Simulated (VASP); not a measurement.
# Yb (P6/mmm) in VASP: a series of runs, part 2 of 2

VASP 6.6.1.

## 3. Single point, PBE (35.33 Å³/atom)

Contents of INCAR:

```
  PREC = Accurate
  ENCUT = 690
  EDIFF = 1E-6
  ISMEAR = -1
  SIGMA = 0.1
  LREAL = False
  LASPH = True
  NELM = 300
  ALGO = All
  ISIF = 2
  LWAVE = False
  LCHARG = False
  GGA = PE
  NBANDS = 43
  GGA_COMPAT = False
  LMAXMIX = 6
  ISEARCH = 1
  KPAR = 4
```

Contents of KPOINTS:

```
Automatic mesh
0
Gamma
  8 8 12
```

Contents of POSCAR:

```
Yb
1.0
    5.9011126308      0.0000000000      0.0000000000
   -2.9505563154      5.1105134489      0.0000000000
    0.0000000000      0.0000000000      3.5144852078
Yb
3
Direct
    1.0000000000      1.0000000000      0.0000000000
    0.3333333333      0.6666666667      0.5000000000
    0.6666666667      0.3333333333      0.5000000000
```

Potentials or basis: VASP PAW PBE potentials, release 64 (Yb).

The run is started by

```console
$ cat potpaw_PBE.64/Yb/POTCAR > POTCAR
$ mpirun -np 4 vasp_std > vasp.out
```

OUTCAR:

```text
PREC = Accurate
   ENCUT = 690
   EDIFF = 1E-6
   ISMEAR = -1
   LREAL = False
   LASPH = True
   NELM = 300
   ISIF = 2
   GGA = PE

 ion  position               nearest neighbor table
   1  0.000  0.000  0.000-
   2  0.333  0.667  0.500-   3 3.41   3 3.41   3 3.41
   3  0.667  0.333  0.500-   2 3.41   2 3.41   2 3.41

  LATTYP: Found a hexagonal cell.
 ALAT       =     5.9011126308
 C/A-ratio  =     0.5955631468

  Lattice vectors:

 A1 = (   5.9011126308,   0.0000000000,   0.0000000000)
 A2 = (  -2.9505563154,   5.1105134489,   0.0000000000)
 A3 = (   0.0000000000,   0.0000000000,   3.5144852078)

Analysis of symmetry for initial positions (statically):
=====================================================================
 Subroutine PRICEL returns:
 Original cell was already a primitive cell.

 Routine SETGRP: Setting up the symmetry group for a
 hexagonal supercell.

 Subroutine GETGRP returns: Found 24 space group operations
 (whereof 24 operations were pure point group operations)
 out of a pool of 24 trial point group operations.

The static configuration has the point symmetry D_6h.

Analysis of symmetry for dynamics (positions and initial velocities):
=====================================================================
 Subroutine PRICEL returns:
 Original cell was already a primitive cell.

 Routine SETGRP: Setting up the symmetry group for a
 hexagonal supercell.

 Subroutine GETGRP returns: Found 24 space group operations
 (whereof 24 operations were pure point group operations)
 out of a pool of 24 trial point group operations.

The dynamic configuration has the point symmetry D_6h.

 Subroutine INISYM returns: Found 24 space group operations
 (whereof 24 operations are pure point group operations),
 and found     1 'primitive' translations

----------------------------------------------------------------------------------------

                                     Primitive cell

  volume of cell :     105.9888

  direct lattice vectors                    reciprocal lattice vectors
     5.901112631  0.000000000  0.000000000     0.169459568  0.097837527  0.000000000
    -2.950556315  5.110513449  0.000000000     0.000000000  0.195675055  0.000000000
     0.000000000  0.000000000  3.514485208     0.000000000  0.000000000  0.284536693

  length of vectors
     5.901112631  5.901112631  3.514485208     0.195675055  0.195675055  0.284536693

  position of ions in fractional coordinates (direct lattice)
     0.000000000  0.000000000  0.000000000
     0.333333333  0.666666667  0.500000000
     0.666666667  0.333333333  0.500000000

  ion indices of the primitive-cell ions
   primitive index   ion index
                 1           1
                 2           2
                 3           3

----------------------------------------------------------------------------------------

 KPOINTS: Automatic mesh

Automatic generation of k-mesh.
 Grid dimensions read from file:
 generate k-points for:    8    8   12

 Generating k-lattice:

  Cartesian coordinates                     Fractional coordinates (reciprocal lattice)
     0.021182446  0.012229691  0.000000000     0.125000000  0.000000000  0.000000000
     0.000000000  0.024459382  0.000000000     0.000000000  0.125000000  0.000000000
     0.000000000  0.000000000  0.023711391     0.000000000  0.000000000  0.083333333

  Length of vectors
     0.024459382  0.024459382  0.023711391

  Shift w.r.t. Gamma in fractional coordinates (k-lattice)
     0.000000000  0.000000000  0.000000000

 Subroutine IBZKPT returns following result:
 ===========================================

 Found     70 irreducible k-points:

 Following reciprocal coordinates:
            Coordinates               Weight
  0.000000  0.000000  0.000000      1.000000
  0.125000  0.000000  0.000000      6.000000
  0.250000  0.000000  0.000000      6.000000
  0.375000  0.000000  0.000000      6.000000
  0.500000  0.000000  0.000000      3.000000
  0.125000  0.125000  0.000000      6.000000
[... 16 lines left out ...]
  0.250000  0.000000  0.166667     12.000000
  0.375000  0.000000  0.166667     12.000000
 [... further k-points ...]
   k-points           NKPTS =     70   k-points in BZ     NKDIM =     70   number of bands    NBANDS=     43
   number of dos      NEDOS =    301   number of ions     NIONS =      3
   total plane-waves  NPLWV =  87480
   dimension x,y,z NGX =    54 NGY =   54 NGZ =   30
   dimension x,y,z NGXF=   108 NGYF=  108 NGZF=   60
   ions per type =               3
   NGX,Y,Z   is equivalent  to a cutoff of  15.21, 15.21, 14.19 a.u.
   NGXF,Y,Z  is equivalent  to a cutoff of  30.43, 30.43, 28.38 a.u.
 SYSTEM =  unknown system
   PREC   = accura    normal or accurate (medium, high low for compatibility)
   ISTART =      0    job   : 0-new  1-cont  2-samecut
   ICHARG =      2    charge: 1-file 2-atom 10-const
   ISPIN  =      1    spin polarized calculation?
   LNONCOLLINEAR =      F non collinear calculations
   LSORBIT =      F    spin-orbit coupling
   LASPH  =      T    aspherical Exc in radial PAW
   ENCUT  =  690.0 eV  50.71 Ry    7.12 a.u.  12.64 12.64  7.53*2*pi/ulx,y,z
   NELM   =    300;   NELMIN=  2; NELMDL= -5     # of ELM steps
   EDIFF  = 0.1E-05   stopping-criterion for ELM
   LREAL  =      F    real-space projection
   EDIFFG = 0.1E-04   stopping-criterion for IOM
   NSW    =      0    number of steps for IOM
   IBRION =     -1    ionic relax: 0-MD 1-quasi-New 2-CG
   NFREE  =      0    steps in history (QN), initial steepest desc. (CG)
   ISIF   =      2    stress and relaxation
   ISYM   =      2    0-nonsym 1-usesym 2-fastsym
   POTIM  = 0.5000    time-step for ionic-motion
   TEBEG  =    0.0;   TEEND  =   0.0 temperature during run
   PSTRESS=    0.0 pullay stress
   NELECT =      72.0000    total number of electrons
   NUPDOWN=      -1.0000    fix difference up-down
   EMIN   =  10.00;   EMAX   =-10.00  energy-range for DOS
   EFERMI =   0.00;   METHOD = LEGACY
   ISMEAR =    -1;   SIGMA  =   0.10  broadening in eV -4-tet -1-fermi 0-gaus
   EFERMI_NEDOS =   21; number of points for ismear=-14 and -15
   IALGO  =     58    algorithm
   IMIX   =      4    mixing-type and parameters
     AMIX     =   0.40;   BMIX     =  1.00
     AMIX_MAG =   1.60;   BMIX_MAG =  1.00
  volume/ion in A,a.u.               =      35.33       238.42
  Fermi-wavevector in a.u.,A,eV,Ry     =   1.439126  2.719555 28.178820  2.071085
  Thomas-Fermi vector in A             =   2.558017
   LORBIT       =      0    0 simple, 1 ext, 2 COOP (PROOUT), +10 PAW based schemes
   GGA     = PE    functional components
   LHFCALC =     F    Hartree Fock is set to
   AEXX    =    0.0000 exact exchange contribution
   IVDW    =     0    specifies the selected vdW correction
   LEPSILON=     F    determine dielectric tensor
   LRPA    =     F    only Hartree local field effects (RPA)
 non-spin polarized calculation
  energy-cutoff  :      690.00
  volume of cell :      105.99
 maximum number of plane-waves:      4407
 NGX is ok and might be reduce to    54

 number of electron      71.9999991 magnetization

 Free energy of the ion-electron system (eV)
  ---------------------------------------------------
  ext. energy  EPLUGINS =         0.00000000
  ---------------------------------------------------
  free energy    TOTEN  =       -10.62797748 eV

  energy without entropy =      -10.34586648  energy(sigma->0) =      -10.48692198

 E-fermi :   1.6303     XC(G=0):  -9.5204

 val. band max:        1.6278566130   @ k =   0.1250   0.0000   0.2500
 cond. band min:       1.6326974791   @ k =   0.3750   0.0000   0.3333
 fundamental gap:      0.0048408661
 Fermi energy:         1.6302577833

 k-point     1 :       0.0000    0.0000    0.0000
  band No.  band energies     occupation
      1     -50.1943      2.00000
      2     -50.1669      2.00000
      3     -50.1634      2.00000
      4     -22.6701      2.00000
      5     -22.6701      2.00000
      6     -22.5312      2.00000
[... 35 lines left out ...]
     42       5.0716      0.00000
     43       5.4224      0.00000
[... 1017 lines left out ...]
      3     -50.1617      2.00000
      4     -22.7086      2.00000
      5     -22.6293      2.00000
      6     -22.4886      2.00000
[... 35 lines left out ...]
     42       3.8940      0.00000
     43       4.6216      0.00000

 [... further k-points ...]

------------------------ aborting loop because EDIFF is reached ----------------------------------------

  FORCE on cell =-STRESS in cart. coord.  units (eV):
  Direction    XX          YY          ZZ          XY          YZ          ZX
  --------------------------------------------------------------------------------------
  -------------------------------------------------------------------------------------
  Total       -0.0951940     -0.0951940     -0.1293313     -0.0000000      0.0000000      0.0000000
  in kB       -1.4389967     -1.4389967     -1.9550328     -0.0000000      0.0000000      0.0000000
  external PRESSURE =      -1.6110087 kB  Pullay stress =       0.0000000 kB

 VOLUME and BASIS-vectors are now :
 -----------------------------------------------------------------------------
  energy-cutoff  :      690.00
  volume of cell :      105.99
      direct lattice vectors                 reciprocal lattice vectors
     5.901112631  0.000000000  0.000000000     0.169459568  0.097837527  0.000000000
    -2.950556315  5.110513449  0.000000000     0.000000000  0.195675055  0.000000000
     0.000000000  0.000000000  3.514485208     0.000000000  0.000000000  0.284536693

 POSITION                                       TOTAL-FORCE (eV/Angst)
 -----------------------------------------------------------------------------------
      0.00000      0.00000      0.00000        -0.000000     -0.000000      0.000000
     -0.00000      3.40701      1.75724        -0.000000      0.000000      0.000000
      2.95056      1.70350      1.75724         0.000000      0.000000      0.000000
 -----------------------------------------------------------------------------------
    total drift:                                0.000000      0.000000      0.000000

  FREE ENERGIE OF THE ION-ELECTRON SYSTEM (eV)
  ---------------------------------------------------
  free  energy   TOTEN  =       -10.6279774796 eV

  energy  without entropy=      -10.3459145365  energy(sigma->0) =      -10.48694601
```

stdout:

```text
POSCAR found type information on POSCAR Yb
 POSCAR found :  1 types and       3 ions
 scaLAPACK will be used
 LDA part: xc-table for (Slater+PW92), standard interpolation
 POSCAR, INCAR and KPOINTS ok, starting setup
 FFT: planning ... GRIDC
[... 97 lines left out ...]
 gam= 0.407 g(H,U,f)=  0.154E-02 0.123E-04 0.746E-05 ort(H,U,f) = 0.141E-04 0.172E-04-0.898E-05
 gam= 0.407 trial= 0.199  step=  0.4139 mean=  0.1995
 gam= 0.000 g(H,U,f)=  0.179E-02 0.882E-03 0.121E-03 ort(H,U,f) = 0.164E-03-0.121E-03-0.197E-04
 gam= 0.000 trial= 0.221  step=  0.0730 mean=  0.2209
 gam= 0.637 g(H,U,f)=  0.126E-02 0.447E-03 0.653E-04 ort(H,U,f) = 0.698E-03-0.624E-03-0.871E-04
 gam= 0.637 trial= 0.206  step=  0.2923 mean=  0.2061
 gam= 0.815 g(H,U,f)=  0.113E-02 0.159E-03 0.158E-03 ort(H,U,f) =-0.381E-04 0.654E-05 0.166E-04
 gam= 0.81
```

Wall time 19 min (4 MPI ranks of Intel Xeon Platinum 8375C at 2.90GHz (Ice Lake), shared host); peak memory 0.96 GiB.

Results:

```yaml
Free_energy: -10.6280 eV
Pressure: -0.2 GPa
Band_gap_on_the_k_mesh: zero (bands 36 and 37 overlap by 0.43 eV)
```

Levels at points of the mesh, in eV from the Fermi level:
```csv
k point,band 33,band 34,band 35,band 36,band 37,band 38,band 39,band 40
"(0.00, 0.00, 0.00)",-0.45,-0.44,-0.37,0.22,0.22,0.27,0.27,0.44
"(0.50, 0.00, 0.00)",-0.47,-0.46,-0.45,-0.44,0.54,1.21,1.37,1.41
"(0.00, 0.00, 0.50)",-0.48,-0.47,-0.46,-0.21,-0.21,0.01,0.01,2.23
"(0.50, 0.00, 0.50)",-0.46,-0.44,-0.43,-0.09,0.15,0.30,0.45,1.05
```

Caveat: spin-orbit coupling is left out, which moves the levels of the heavy elements.
